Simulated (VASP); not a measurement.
# Sn (Fd-3m) in VASP: single point with PBE

Aim: the single point of Sn with PBE.

All numbers are computed with VASP 6.6.1; they aren't measurements. Logs are shortened: lines on timing, memory, paths and dates and some standing lists are left out, and cuts for length are marked.

## Step 1: The cell of the first run

The structure is cubic, space group Fd-3m (No. 227). The conventional cell has a = 6.656 Å, b = 6.656 Å, c = 6.656 Å, α = 90.00°, β = 90.00°, γ = 90.00°. Sn (site symmetry -43m) has 4 Sn at 2.88 Å within 3.8 Å.

This isn't the form of Sn at room conditions, which is tetragonal (white tin).

## Step 2: Single point, PBE

The input, INCAR:

```
PREC     = Accurate       # precision mode
ENCUT    = 520            # plane-wave cutoff, eV
EDIFF    = 1E-6           # SCF threshold, eV
ISMEAR   = 0              # smearing method
SIGMA    = 0.15           # smearing width, eV
LREAL    = False          # projectors in reciprocal space
LASPH    = True           # aspherical terms in the spheres
NELM     = 80             # most SCF steps
ALGO     = Fast           # electronic algorithm
ISIF     = 2              # what is computed and relaxed
LWAVE    = False          # write WAVECAR
LCHARG   = True           # write CHGCAR
GGA      = PE             # functional
LELF     = True           # ELF
LVHAR    = True         
NBANDS   = 51             # bands
```

The input, KPOINTS:

```
Automatic mesh
0
Gamma
  15 15 5
```

The input, POSCAR:

```
Sn
1.0
    3.3281477805     -3.3281477805      0.0000000000
    3.3281477805      0.0000000000     -3.3281477805
    6.6562955611      6.6562955611      6.6562955611
Sn
6
Direct
    0.6666666667      0.6666666667      0.8333333333
    1.0000000000      0.0000000000      0.5000000000
    0.3333333333      0.3333333333      0.1666666667
    0.6666666667      0.6666666667      0.0833333333
    1.0000000000      0.0000000000      0.7500000000
    0.3333333333      0.3333333333      0.4166666667
```

Potentials or basis: VASP PAW PBE potentials, release 64 (Sn_d).

Command:

```console
$ cat potpaw_PBE.64/Sn_d/POTCAR > POTCAR
$ mpirun -np 1 vasp_std > vasp.out
```

OUTCAR:

```text
PREC = Accurate
   ENCUT = 520
   EDIFF = 1E-6
   ISMEAR = 0
   LREAL = False
   LASPH = True
   NELM = 80
   ISIF = 2
   GGA = PE

 ion  position               nearest neighbor table
   1  0.667  0.667  0.833-   5 2.88   5 2.88   5 2.88   4 2.88
   2  0.000  0.000  0.500-   6 2.88   6 2.88   6 2.88   5 2.88
   3  0.333  0.333  0.167-   4 2.88   4 2.88   6 2.88   4 2.88
   4  0.667  0.667  0.083-   3 2.88   3 2.88   1 2.88   3 2.88
   5  0.000  0.000  0.750-   1 2.88   1 2.88   1 2.88   2 2.88
   6  0.333  0.333  0.417-   2 2.88   2 2.88   2 2.88   3 2.88

  LATTYP: Found a hexagonal cell.
 ALAT       =     4.7067117288
 C/A-ratio  =     2.4494897428

  Lattice vectors:

 A1 = (  -3.3281477805,   0.0000000000,   3.3281477805)
 A2 = (   3.3281477805,  -3.3281477805,   0.0000000000)
 A3 = (   6.6562955611,   6.6562955611,   6.6562955611)

Analysis of symmetry for initial positions (statically):
=====================================================================
 Subroutine PRICEL returns following result:

  LATTYP: Found a face centered cubic cell.
 ALAT       =     6.6562955607

  Lattice vectors:

 A1 = (  -3.3281477805,  -3.3281477802,   0.0000000003)
 A2 = (   0.0000000000,  -3.3281477795,   3.3281477815)
 A3 = (  -3.3281477805,   0.0000000000,   3.3281477805)

   3 primitive cells build up your supercell.

 Routine SETGRP: Setting up the symmetry group for a
 hexagonal supercell.

 Subroutine GETGRP returns: Found 12 space group operations
 (whereof  6 operations were pure point group operations)
 out of a pool of 24 trial point group operations.

The static configuration has the point symmetry C_3v.
 The point group associated with its full space group is D_3d.

Analysis of symmetry for dynamics (positions and initial velocities):
=====================================================================
 Subroutine PRICEL returns following result:

  LATTYP: Found a face centered cubic cell.
 ALAT       =     6.6562955607

  Lattice vectors:

 A1 = (  -3.3281477805,  -3.3281477802,   0.0000000003)
 A2 = (   0.0000000000,  -3.3281477795,   3.3281477815)
 A3 = (  -3.3281477805,   0.0000000000,   3.3281477805)

   3 primitive cells build up your supercell.

 Routine SETGRP: Setting up the symmetry group for a
 hexagonal supercell.

 Subroutine GETGRP returns: Found 12 space group operations
 (whereof  6 operations were pure point group operations)
 out of a pool of 24 trial point group operations.

The dynamic configuration has the point symmetry C_3v.
 The point group associated with its full space group is D_3d.

 Subroutine INISYM returns: Found 12 space group operations
 (whereof  6 operations are pure point group operations),
 and found     3 'primitive' translations

----------------------------------------------------------------------------------------

                                     Primitive cell

  volume of cell :      73.7289

  direct lattice vectors                    reciprocal lattice vectors
    -3.328147781 -3.328147780  0.000000000    -0.150233713 -0.150233714 -0.150233713
     0.000000000 -3.328147780  3.328147781     0.150233713 -0.150233713  0.150233713
    -3.328147781  0.000000000  3.328147781    -0.150233713  0.150233714  0.150233713

  length of vectors
     4.706711729  4.706711729  4.706711729     0.260212425  0.260212425  0.260212425

  position of ions in fractional coordinates (direct lattice)
     0.500000000  0.500000000  0.500000000
     0.750000000  0.750000000  0.750000000

  ion indices of the primitive-cell ions
   primitive index   ion index
                 1           1
                 2           4

----------------------------------------------------------------------------------------

 KPOINTS: Automatic mesh

Automatic generation of k-mesh.
 Grid dimensions read from file:
 generate k-points for:   15   15    5

 Generating k-lattice:

  Cartesian coordinates                     Fractional coordinates (reciprocal lattice)
     0.006677054 -0.013354108  0.006677054     0.066666667  0.000000000  0.000000000
     0.006677054  0.006677054 -0.013354108     0.000000000  0.066666667  0.000000000
     0.010015581  0.010015581  0.010015581     0.000000000  0.000000000  0.200000000

  Length of vectors
     0.016355375  0.016355375  0.017347495

  Shift w.r.t. Gamma in fractional coordinates (k-lattice)
     0.000000000  0.000000000  0.000000000

 Subroutine IBZKPT returns following result:
 ===========================================

 Found    119 irreducible k-points:

 Following reciprocal coordinates:
            Coordinates               Weight
  0.000000  0.000000  0.000000      1.000000
  0.066667  0.000000  0.000000      6.000000
  0.133333  0.000000  0.000000      6.000000
  0.200000  0.000000  0.000000      6.000000
  0.266667  0.000000  0.000000      6.000000
  0.333333  0.000000  0.000000      6.000000
[... 16 lines left out ...]
 -0.466667  0.200000  0.000000     12.000000
 -0.400000  0.200000  0.000000      6.000000
 [... further k-points ...]
   k-points           NKPTS =    119   k-points in BZ     NKDIM =    119   number of bands    NBANDS=     51
   number of dos      NEDOS =    301   number of ions     NIONS =      6
   total plane-waves  NPLWV = 116640
   dimension x,y,z NGX =    36 NGY =   36 NGZ =   90
   dimension x,y,z NGXF=    72 NGYF=   72 NGZF=  180
   ions per type =               6
   NGX,Y,Z   is equivalent  to a cutoff of  12.72, 12.72, 12.98 a.u.
   NGXF,Y,Z  is equivalent  to a cutoff of  25.43, 25.43, 25.96 a.u.
 SYSTEM =  unknown system
   PREC   = accura    normal or accurate (medium, high low for compatibility)
   ISTART =      0    job   : 0-new  1-cont  2-samecut
   ICHARG =      2    charge: 1-file 2-atom 10-const
   ISPIN  =      1    spin polarized calculation?
   LNONCOLLINEAR =      F non collinear calculations
   LSORBIT =      F    spin-orbit coupling
   LASPH  =      T    aspherical Exc in radial PAW
   ENCUT  =  520.0 eV  38.22 Ry    6.18 a.u.   8.75  8.75 21.44*2*pi/ulx,y,z
   NELM   =     80;   NELMIN=  2; NELMDL= -5     # of ELM steps
   EDIFF  = 0.1E-05   stopping-criterion for ELM
   LREAL  =      F    real-space projection
   EDIFFG = 0.1E-04   stopping-criterion for IOM
   NSW    =      0    number of steps for IOM
   IBRION =     -1    ionic relax: 0-MD 1-quasi-New 2-CG
   NFREE  =      0    steps in history (QN), initial steepest desc. (CG)
   ISIF   =      2    stress and relaxation
   ISYM   =      2    0-nonsym 1-usesym 2-fastsym
   POTIM  = 0.5000    time-step for ionic-motion
   TEBEG  =    0.0;   TEEND  =   0.0 temperature during run
   PSTRESS=    0.0 pullay stress
   NELECT =      84.0000    total number of electrons
   NUPDOWN=      -1.0000    fix difference up-down
   EMIN   =  10.00;   EMAX   =-10.00  energy-range for DOS
   EFERMI =   0.00;   METHOD = LEGACY
   ISMEAR =     0;   SIGMA  =   0.15  broadening in eV -4-tet -1-fermi 0-gaus
   EFERMI_NEDOS =   21; number of points for ismear=-14 and -15
   IALGO  =     68    algorithm
   IMIX   =      4    mixing-type and parameters
     AMIX     =   0.40;   BMIX     =  1.00
     AMIX_MAG =   1.60;   BMIX_MAG =  1.00
  volume/ion in A,a.u.               =      36.86       248.77
  Fermi-wavevector in a.u.,A,eV,Ry     =   1.185536  2.240339 19.122943  1.405497
  Thomas-Fermi vector in A             =   2.321728
   LORBIT       =      0    0 simple, 1 ext, 2 COOP (PROOUT), +10 PAW based schemes
   GGA     = PE    functional components
   LHFCALC =     F    Hartree Fock is set to
   AEXX    =    0.0000 exact exchange contribution
   IVDW    =     0    specifies the selected vdW correction
   LEPSILON=     F    determine dielectric tensor
   LRPA    =     F    only Hartree local field effects (RPA)
 non-spin polarized calculation
 RMM-DIIS sequential band-by-band and
 Gauss-broadening in eV      SIGMA  =   0.15
  energy-cutoff  :      520.00
  volume of cell :      221.19
 maximum number of plane-waves:      5977
   NGX = 17   NGY = 17   NGZ = 43

 number of electron      84.0000031 magnetization

 Free energy of the ion-electron system (eV)
  ---------------------------------------------------
  ext. energy  EPLUGINS =         0.00000000
  ---------------------------------------------------
  free energy    TOTEN  =       -23.08248454 eV

  energy without entropy =      -23.07744816  energy(sigma->0) =      -23.07996635

 E-fermi :   4.8773     XC(G=0):  -8.5471

 val. band max:        4.8716515946   @ k =   0.0000   0.0000   0.2000
 cond. band min:       4.8881530656   @ k =   0.0667   0.0000   0.2000
 fundamental gap:      0.0165014711
 Fermi energy:         4.8773065080

 k-point     1 :       0.0000    0.0000    0.0000
  band No.  band energies     occupation
      1     -16.7097      2.00000
      2     -16.7097      2.00000
      3     -16.7097      2.00000
      4     -16.7097      2.00000
      5     -16.6838      2.00000
      6     -16.6838      2.00000
[... 43 lines left out ...]
     50       8.0207      0.00000
     51       8.0207      0.00000

 k-point     2 :       0.0667    0.0000    0.0000
  band No.  band energies     occupation
      1     -16.7147      2.00000
      2     -16.7128      2.00000
      3     -16.7117      2.00000
      4     -16.7088      2.00000
      5     -16.6868      2.00000
      6     -16.6858      2.00000
[... 43 lines left out ...]
     50       7.9720      0.00000
     51       8.1330      0.00000

 k-point     3 :       0.1333    0.0000    0.0000
  band No.  band energies     occupation
      1     -16.7214      2.00000
      2     -16.7191      2.00000
      3     -16.7168      2.00000
      4     -16.7106      2.00000
      5     -16.6934      2.00000
      6     -16.6907      2.00000
[... 43 lines left out ...]
     50       8.1401      0.00000
     51       8.1754      0.00000
[... 1027 lines left out ...]
 k-point    23 :      -0.4667    0.2000    0.0000
  band No.  band energies     occupation
      1     -16.7407      2.00000
      2     -16.7397      2.00000
      3     -16.7346      2.00000
      4     -16.7267      2.00000
      5     -16.7259      2.00000
      6     -16.7229      2.00000
[... 43 lines left out ...]
     50       9.5873      0.00000
     51       9.7649      0.00000

 k-point    24 :      -0.4000    0.2000    0.0000
  band No.  band energies     occupation
      1     -16.7405      2.00000
      2     -16.7391      2.00000
      3     -16.7391      2.00000
      4     -16.7264      2.00000
      5     -16.7246      2.00000
      6     -16.7246      2.00000
[... 43 lines left out ...]
     50       9.4018      0.00000
     51      10.0653      0.00000

 [... further k-points ...]

------------------------ aborting loop because EDIFF is reached ----------------------------------------

  FORCE on cell =-STRESS in cart. coord.  units (eV):
  Direction    XX          YY          ZZ          XY          YZ          ZX
  --------------------------------------------------------------------------------------
  -------------------------------------------------------------------------------------
  Total       -0.0829353     -0.0829353     -0.0829353     -0.0022678     -0.0022678     -0.0022678
  in kB       -0.6007461     -0.6007461     -0.6007461     -0.0164271     -0.0164271     -0.0164271
  external PRESSURE =      -0.6007461 kB  Pullay stress =       0.0000000 kB

 VOLUME and BASIS-vectors are now :
 -----------------------------------------------------------------------------
  energy-cutoff  :      520.00
  volume of cell :      221.19
      direct lattice vectors                 reciprocal lattice vectors
     3.328147781 -3.328147781  0.000000000     0.100155809 -0.200311618  0.100155809
     3.328147781  0.000000000 -3.328147781     0.100155809  0.100155809 -0.200311618
     6.656295561  6.656295561  6.656295561     0.050077904  0.050077904  0.050077904

 POSITION                                       TOTAL-FORCE (eV/Angst)
 -----------------------------------------------------------------------------------
      9.98444      3.32815      3.32815        -0.000600     -0.000600     -0.000600
      3.32815      3.32815      3.32815        -0.000600     -0.000600     -0.000600
      3.32815      0.00000      0.00000        -0.000600     -0.000600     -0.000600
      4.99222     -1.66407     -1.66407         0.000600      0.000600      0.000600
      4.99222      4.99222      4.99222         0.000600      0.000600      0.000600
      4.99222      1.66407      1.66407         0.000600      0.000600      0.000600
 -----------------------------------------------------------------------------------
    total drift:                                0.000000      0.000000      0.000000

  FREE ENERGIE OF THE ION-ELECTRON SYSTEM (eV)
  ---------------------------------------------------
  free  energy   TOTEN  =       -23.0824845399 eV

  energy  without entropy=      -23.0774481622  energy(sigma->0) =      -23.07996635
```

Run time: 25 min. Hardware: 1 thread of Oxide Virtual Turin-like, shared host; peak memory 0.92 GiB.

What came out:

- Free energy: -23.0825 eV
- Pressure: -0.1 GPa
- Band gap on the k mesh: zero (bands 42 and 43 overlap by 0.16 eV)

Levels at points of the mesh, in eV from the Fermi level:
```tsv
k point	band 40	band 41	band 42	band 43	band 44	band 45
(0.00, 0.00, 0.00)	-0.82	0.01	0.01	0.08	0.08	0.08
```

Caveat: spin-orbit coupling is left out, which moves the levels of the heavy elements.
